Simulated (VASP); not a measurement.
Set up this calculation in VASP 6.6.1, as the native input.

```yaml
Task: single point
Functional: r2SCAN
Potentials_or_basis: VASP PAW PBE potentials, release 64 (Co, La, Cd)
Cutoff: 520 eV
k_mesh: 4 × 4 × 4
Occupations: fermi-dirac, width 0.1 eV
Spin: no spin polarisation
Dipole_correction: no
Further_INCAR_settings: ALGO = Normal; EDIFF = 1e-06; NBANDS = 42
```

LaCd3Co2:

```
Co La Cd
1.0
     2.82183    4.88755    0.00000
    -2.82183    4.88755    0.00000
     0.00000    0.00000    4.26054
Co La Cd
2 1 3
Cartesian
  0.0000 3.2584 0.0000
  0.0000 6.5167 0.0000
  0.0000 0.0000 0.0000
  0.0000 4.8875 2.1303
  1.4109 2.4438 2.1303
  -1.4109 2.4438 2.1303
```

One way to write it, as run:

POSCAR

```
LaCd3Co2
1.0
    2.8218268856      4.8875475360      0.0000000000
   -2.8218268856      4.8875475360      0.0000000000
    0.0000000000      0.0000000000      4.2605377199
Co La Cd
2 1 3
Direct
    0.3333333333      0.3333333333      0.0000000000
    0.6666666667      0.6666666667      0.0000000000
    0.0000000000      0.0000000000      0.0000000000
    0.5000000000      0.5000000000      0.5000000000
    0.5000000000      0.0000000000      0.5000000000
    0.0000000000      0.5000000000      0.5000000000
```

INCAR.step1

```
SYSTEM = LaCd3Co2
ALGO = Normal
EDIFF = 1E-4
ENCUT = 520
GGA = PE
ISMEAR = -1
LASPH = .True.
LCHARG = .False.
LREAL = .False.
LWAVE = .True.
NBANDS = 42
NELM = 60
PREC = Accurate
SIGMA = 0.1
```

INCAR.step2

```
SYSTEM = LaCd3Co2
ALGO = Normal
EDIFF = 1E-6
ENCUT = 520
ISIF = 2
ISMEAR = -1
ISTART = 1
LASPH = .True.
LCHARG = .True.
LELF = .True.
LMIXTAU = .True.
LREAL = .False.
LVHAR = .True.
LWAVE = .False.
METAGGA = R2SCAN
NBANDS = 42
NELM = 60
PREC = Accurate
SIGMA = 0.1
```

KPOINTS

```
k-points
0
Gamma
  4 4 4
  0 0 0
```

Potentials or basis: VASP PAW PBE potentials, release 64 (Co, La, Cd).

Launch:

```sh
$ cat potpaw_PBE.64/Co/POTCAR potpaw_PBE.64/La/POTCAR potpaw_PBE.64/Cd/POTCAR > POTCAR
$ cp INCAR.step1 INCAR
$ mpirun -np 1 vasp_std > vasp.out
$ cp INCAR.step2 INCAR
$ mpirun -np 1 vasp_std > vasp.out
```

It gave:

```json
{
 "Pressure": "0.7 GPa",
 "Band gap on the k mesh": "zero (an odd number of electrons rules out a gap without spin polarisation)"
}
```

Caveat: the k points lie up to 0.37 Å⁻¹ apart, too coarse for converged energies and pressures of a metal; the PAW data sets were made with another functional, which shifts forces and pressure a little; spin-orbit coupling is left out, which moves the levels of the heavy elements; the run has no spin polarisation.

Wall time 3.7 min on 1 thread of Intel(R) Xeon(R) Platinum 8488C (Sapphire Rapids), on a shared host, peak memory 0.28 GiB.
